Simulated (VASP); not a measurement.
# Dy2Ti (R-3m) in VASP: single point with PBE

Aim: the single point of Dy2Ti with PBE.

Program: VASP 6.6.1. These are calculated values, not measurements. Logs are shortened: lines on timing, memory, paths and dates and some standing lists are left out, and cuts for length are marked.

## (1) The cell of the first run

Symmetry: R-3m, No. 166, trigonal system. The conventional cell has a = 5.498 Å, b = 5.498 Å, c = 9.241 Å, α = 90.00°, β = 90.00°, γ = 120.00°. Dy (site symmetry 3m) has 4 Ti at 2.97 to 3.18 Å and 4 Dy at 3.18 to 3.30 Å within 3.9 Å. Within 3.9 Å of Ti (site symmetry -3m) lie 8 Dy at 2.97 to 3.18 Å.

The cell was generated, and may not be a known phase.

## (2) Single point, PBE

INCAR reads:

```
SYSTEM = Dy2Ti
PREC = Accurate ; ENCUT = 600
EDIFF = 1E-6 ; ISMEAR = 0
SIGMA = 0.2 ; LREAL = .FALSE.
LASPH = .TRUE. ; NELM = 200
ALGO = Normal ; ISIF = 2
LWAVE = .FALSE. ; LCHARG = .FALSE.
GGA = PE ; NBANDS = 33
GGA_COMPAT = .FALSE. ; LMAXMIX = 6
```

KPOINTS reads:

```
Automatic mesh
0
G
  5 5 5
  0 0 0
```

POSCAR reads:

```
Dy2Ti
1.0
    2.7489387809      1.5871005433      3.0801890598
   -2.7489387809      1.5871005433      3.0801890598
    0.0000000000     -3.1742010920      3.0801890570
Dy Ti
2 1
Direct
    0.8216860084      0.8216860084      0.8216860084
    0.1783139916      0.1783139916      0.1783139916
    0.5000000000      0.5000000000      0.5000000000
```

Potentials or basis: VASP PAW PBE potentials, release 64 (Dy, Ti_sv).

On the command line:

```console
> cat potpaw_PBE.64/Dy/POTCAR potpaw_PBE.64/Ti_sv/POTCAR > POTCAR
> mpirun -np 1 vasp_std > vasp.out
```

OUTCAR:

```text
SYSTEM = Dy2Ti
   PREC = Accurate
   ENCUT = 600
   EDIFF = 1E-6
   ISMEAR = 0
   LREAL = .FALSE.
   LASPH = .TRUE.
   NELM = 200
   ISIF = 2
   GGA = PE

 ion  position               nearest neighbor table
   1  0.822  0.822  0.822-   3 2.97   3 3.18   3 3.18   3 3.18   2 3.18   2 3.18   2 3.18   2 3.30

   2  0.178  0.178  0.178-   3 2.97   3 3.18   3 3.18   3 3.18   1 3.18   1 3.18   1 3.18   1 3.30

   3  0.500  0.500  0.500-   1 2.97   2 2.97   2 3.18   1 3.18   2 3.18   2 3.18   1 3.18   1 3.18

  LATTYP: Found a trigonal (rhomboedric) cell.
 ALAT       =     4.4230212751
 COS(alpha) =     0.2274580432

  Lattice vectors:

 A1 = (   2.7489387809,   1.5871005433,   3.0801890598)
 A2 = (  -2.7489387809,   1.5871005433,   3.0801890598)
 A3 = (   0.0000000000,  -3.1742010920,   3.0801890570)

Analysis of symmetry for initial positions (statically):
=====================================================================
 Subroutine PRICEL returns:
 Original cell was already a primitive cell.

 Routine SETGRP: Setting up the symmetry group for a
 trigonal (rhombohedral) supercell.

 Subroutine GETGRP returns: Found 12 space group operations
 (whereof 12 operations were pure point group operations)
 out of a pool of 12 trial point group operations.

The static configuration has the point symmetry D_3d.

Analysis of symmetry for dynamics (positions and initial velocities):
=====================================================================
 Subroutine PRICEL returns:
 Original cell was already a primitive cell.

 Routine SETGRP: Setting up the symmetry group for a
 trigonal (rhombohedral) supercell.

 Subroutine GETGRP returns: Found 12 space group operations
 (whereof 12 operations were pure point group operations)
 out of a pool of 12 trial point group operations.

The dynamic configuration has the point symmetry D_3d.

 Subroutine INISYM returns: Found 12 space group operations
 (whereof 12 operations are pure point group operations),
 and found     1 'primitive' translations

----------------------------------------------------------------------------------------

                                     Primitive cell

  volume of cell :      80.6303

  direct lattice vectors                    reciprocal lattice vectors
     2.748938781  1.587100543  3.080189060     0.181888372  0.105013301  0.108218466
    -2.748938781  1.587100543  3.080189060    -0.181888372  0.105013301  0.108218466
     0.000000000 -3.174201092  3.080189057     0.000000000 -0.210026601  0.108218465

  length of vectors
     4.423021275  4.423021275  4.423021275     0.236267665  0.236267665  0.236267665

  position of ions in fractional coordinates (direct lattice)
     0.821686008  0.821686008  0.821686008
     0.178313992  0.178313992  0.178313992
     0.500000000  0.500000000  0.500000000

  ion indices of the primitive-cell ions
   primitive index   ion index
                 1           1
                 2           2
                 3           3

----------------------------------------------------------------------------------------

 KPOINTS: Automatic mesh

Automatic generation of k-mesh.
 Grid dimensions read from file:
 generate k-points for:    5    5    5

 Generating k-lattice:

  Cartesian coordinates                     Fractional coordinates (reciprocal lattice)
     0.036377674  0.021002660  0.021643693     0.200000000  0.000000000  0.000000000
    -0.036377674  0.021002660  0.021643693     0.000000000  0.200000000  0.000000000
     0.000000000 -0.042005320  0.021643693     0.000000000  0.000000000  0.200000000

  Length of vectors
     0.047253533  0.047253533  0.047253533

  Shift w.r.t. Gamma in fractional coordinates (k-lattice)
     0.000000000  0.000000000  0.000000000

 Subroutine IBZKPT returns following result:
 ===========================================

 Found     19 irreducible k-points:

 Following reciprocal coordinates:
            Coordinates               Weight
  0.000000  0.000000  0.000000      1.000000
  0.200000  0.000000  0.000000      6.000000
  0.400000 -0.000000  0.000000      6.000000
  0.200000  0.200000  0.000000      6.000000
  0.400000  0.200000  0.000000     12.000000
 -0.400000  0.200000  0.000000     12.000000
[... 11 lines left out ...]
  0.400000  0.400000  0.400000      2.000000
 -0.400000  0.400000  0.400000      6.000000
   k-points           NKPTS =     19   k-points in BZ     NKDIM =     19   number of bands    NBANDS=     33
   number of dos      NEDOS =    301   number of ions     NIONS =      3
   total plane-waves  NPLWV =  46656
   dimension x,y,z NGX =    36 NGY =   36 NGZ =   36
   dimension x,y,z NGXF=    72 NGYF=   72 NGZF=   72
   ions per type =               2   1
   NGX,Y,Z   is equivalent  to a cutoff of  13.53, 13.53, 13.53 a.u.
   NGXF,Y,Z  is equivalent  to a cutoff of  27.06, 27.06, 27.06 a.u.
 SYSTEM =  Dy2Ti
   PREC   = accura    normal or accurate (medium, high low for compatibility)
   ISTART =      0    job   : 0-new  1-cont  2-samecut
   ICHARG =      2    charge: 1-file 2-atom 10-const
   ISPIN  =      1    spin polarized calculation?
   LNONCOLLINEAR =      F non collinear calculations
   LSORBIT =      F    spin-orbit coupling
   LASPH  =      T    aspherical Exc in radial PAW
   ENCUT  =  600.0 eV  44.10 Ry    6.64 a.u.   8.83  8.83  8.83*2*pi/ulx,y,z
   NELM   =    200;   NELMIN=  2; NELMDL= -5     # of ELM steps
   EDIFF  = 0.1E-05   stopping-criterion for ELM
   LREAL  =      F    real-space projection
   EDIFFG = 0.1E-04   stopping-criterion for IOM
   NSW    =      0    number of steps for IOM
   IBRION =     -1    ionic relax: 0-MD 1-quasi-New 2-CG
   NFREE  =      0    steps in history (QN), initial steepest desc. (CG)
   ISIF   =      2    stress and relaxation
   ISYM   =      2    0-nonsym 1-usesym 2-fastsym
   POTIM  = 0.5000    time-step for ionic-motion
   TEBEG  =    0.0;   TEEND  =   0.0 temperature during run
   PSTRESS=    0.0 pullay stress
   NELECT =      52.0000    total number of electrons
   NUPDOWN=      -1.0000    fix difference up-down
   EMIN   =  10.00;   EMAX   =-10.00  energy-range for DOS
   EFERMI =   0.00;   METHOD = LEGACY
   ISMEAR =     0;   SIGMA  =   0.20  broadening in eV -4-tet -1-fermi 0-gaus
   EFERMI_NEDOS =   21; number of points for ismear=-14 and -15
   IALGO  =     38    algorithm
   IMIX   =      4    mixing-type and parameters
     AMIX     =   0.40;   BMIX     =  1.00
     AMIX_MAG =   1.60;   BMIX_MAG =  1.00
  volume/ion in A,a.u.               =      26.88       181.37
  Fermi-wavevector in a.u.,A,eV,Ry     =   1.414414  2.672855 27.219369  2.000567
  Thomas-Fermi vector in A             =   2.535959
   LORBIT       =      0    0 simple, 1 ext, 2 COOP (PROOUT), +10 PAW based schemes
   GGA     = PE    functional components
   LHFCALC =     F    Hartree Fock is set to
   AEXX    =    0.0000 exact exchange contribution
   IVDW    =     0    specifies the selected vdW correction
   LEPSILON=     F    determine dielectric tensor
   LRPA    =     F    only Hartree local field effects (RPA)
 non-spin polarized calculation
 Gauss-broadening in eV      SIGMA  =   0.20
  energy-cutoff  :      600.00
  volume of cell :       80.63
 maximum number of plane-waves:      2699
   NGX = 17   NGY = 17   NGZ = 17

 number of electron      52.0000001 magnetization

 Free energy of the ion-electron system (eV)
  ---------------------------------------------------
  ext. energy  EPLUGINS =         0.00000000
  ---------------------------------------------------
  free energy    TOTEN  =       -15.13644928 eV

  energy without entropy =      -14.14748790  energy(sigma->0) =      -14.64196859

 E-fermi :   3.5395     XC(G=0): -10.3989

 val. band max:        3.5376046771   @ k =   0.4000   0.4000   0.0000
 cond. band min:       3.5395570347   @ k =   0.4000   0.4000   0.2000
 fundamental gap:      0.0019523576
 Fermi energy:         3.5395314413

 k-point     1 :       0.0000    0.0000    0.0000
  band No.  band energies     occupation
      1     -53.4125      2.00000
      2     -41.4199      2.00000
      3     -41.2723      2.00000
      4     -29.7221      2.00000
      5     -29.6530      2.00000
      6     -29.6530      2.00000
[... 25 lines left out ...]
     32       3.8373      0.03524
     33       4.5029      0.00000

 k-point     2 :       0.2000    0.0000    0.0000
  band No.  band energies     occupation
      1     -53.4125      2.00000
      2     -41.4088      2.00000
      3     -41.2832      2.00000
      4     -29.7228      2.00000
      5     -29.6532      2.00000
      6     -29.6530      2.00000
[... 25 lines left out ...]
     32       3.9821      0.00175
     33       4.4965      0.00000

 k-point     3 :       0.4000   -0.0000    0.0000
  band No.  band energies     occupation
      1     -53.4124      2.00000
      2     -41.3846      2.00000
      3     -41.3070      2.00000
      4     -29.7238      2.00000
      5     -29.6533      2.00000
      6     -29.6530      2.00000
[... 25 lines left out ...]
     32       4.0400      0.00040
     33       4.6686      0.00000

 k-point     4 :       0.2000    0.2000    0.0000
  band No.  band energies     occupation
      1     -53.4124      2.00000
      2     -41.4053      2.00000
      3     -41.2860      2.00000
      4     -29.7234      2.00000
      5     -29.6542      2.00000
      6     -29.6526      2.00000
[... 25 lines left out ...]
     32       4.2691      0.00000
     33       4.4144      0.00000

 k-point     5 :       0.4000    0.2000    0.0000
  band No.  band energies     occupation
      1     -53.4123      2.00000
      2     -41.3840      2.00000
      3     -41.3069      2.00000
      4     -29.7245      2.00000
      5     -29.6547      2.00000
      6     -29.6525      2.00000
[... 424 lines left out ...]
 k-point    17 :      -0.4000   -0.4000    0.2000
  band No.  band energies     occupation
      1     -53.4122      2.00000
      2     -41.3581      2.00000
      3     -41.3313      2.00000
      4     -29.7263      2.00000
      5     -29.6561      2.00000
      6     -29.6527      2.00000
[... 25 lines left out ...]
     32       4.1528      0.00001
     33       4.1556      0.00001

 k-point    18 :       0.4000    0.4000    0.4000
  band No.  band energies     occupation
      1     -53.4121      2.00000
      2     -41.3922      2.00000
      3     -41.2954      2.00000
      4     -29.7274      2.00000
      5     -29.6555      2.00000
      6     -29.6555      2.00000
[... 25 lines left out ...]
     32       3.8839      0.01490
     33       4.2674      0.00000

 k-point    19 :      -0.4000    0.4000    0.4000
  band No.  band energies     occupation
      1     -53.4121      2.00000
      2     -41.3798      2.00000
      3     -41.3081      2.00000
      4     -29.7274      2.00000
      5     -29.6557      2.00000
      6     -29.6549      2.00000
[... 25 lines left out ...]
     32       3.8678      0.02027
     33       4.3391      0.00000

------------------------ aborting loop because EDIFF is reached ----------------------------------------

  FORCE on cell =-STRESS in cart. coord.  units (eV):
  Direction    XX          YY          ZZ          XY          YZ          ZX
  --------------------------------------------------------------------------------------
  -------------------------------------------------------------------------------------
  Total       -0.5221603     -0.5221603     -0.4554800      0.0000000     -0.0000000     -0.0000000
  in kB      -10.3756733    -10.3756733     -9.0506923      0.0000000     -0.0000000     -0.0000000
  external PRESSURE =      -9.9340130 kB  Pullay stress =       0.0000000 kB

 VOLUME and BASIS-vectors are now :
 -----------------------------------------------------------------------------
  energy-cutoff  :      600.00
  volume of cell :       80.63
      direct lattice vectors                 reciprocal lattice vectors
     2.748938781  1.587100543  3.080189060     0.181888372  0.105013301  0.108218466
    -2.748938781  1.587100543  3.080189060    -0.181888372  0.105013301  0.108218466
     0.000000000 -3.174201092  3.080189057     0.000000000 -0.210026601  0.108218465

 POSITION                                       TOTAL-FORCE (eV/Angst)
 -----------------------------------------------------------------------------------
      0.00000     -0.00000      7.59284        -0.000000      0.000000     -0.124305
      0.00000     -0.00000      1.64772        -0.000000     -0.000000      0.124305
      0.00000     -0.00000      4.62028         0.000000     -0.000000     -0.000000
 -----------------------------------------------------------------------------------
    total drift:                               -0.000000      0.000000     -0.000000

  FREE ENERGIE OF THE ION-ELECTRON SYSTEM (eV)
  ---------------------------------------------------
  free  energy   TOTEN  =       -15.1364492838 eV

  energy  without entropy=      -14.1474878953  energy(sigma->0) =      -14.64196859
```

It took 4.6 min on 1 thread of Intel Xeon 8481C, shared host; peak memory 0.25 GiB.

What came out:

| Property | Result |
| --- | --- |
| Free energy | -15.1364 eV |
| Pressure | -1.0 GPa |
| Largest force | 0.124 eV/Å |
| Band gap on the k mesh | zero (bands 26 and 27 overlap by 0.06 eV) |

Forces on the atoms (eV/Å):
```
Dy   0.000  0.000 -0.124
Dy   0.000  0.000  0.124
Ti   0.000  0.000  0.000
```

Levels at points of the mesh, in eV from the Fermi level:
```csv
k point,band 25,band 26,band 27,band 28,band 29,band 30,band 31,band 32
"(0.00, 0.00, 0.00)",-0.10,-0.10,0.02,0.07,0.17,0.17,0.30,0.30
```

Caveat: spin-orbit coupling is left out, which moves the levels of the heavy elements; semilocal functionals describe open f shells poorly, which spoils levels, moments and volumes. Spin polarisation is off, so any magnetic state and its effect on volume and gap are missing.
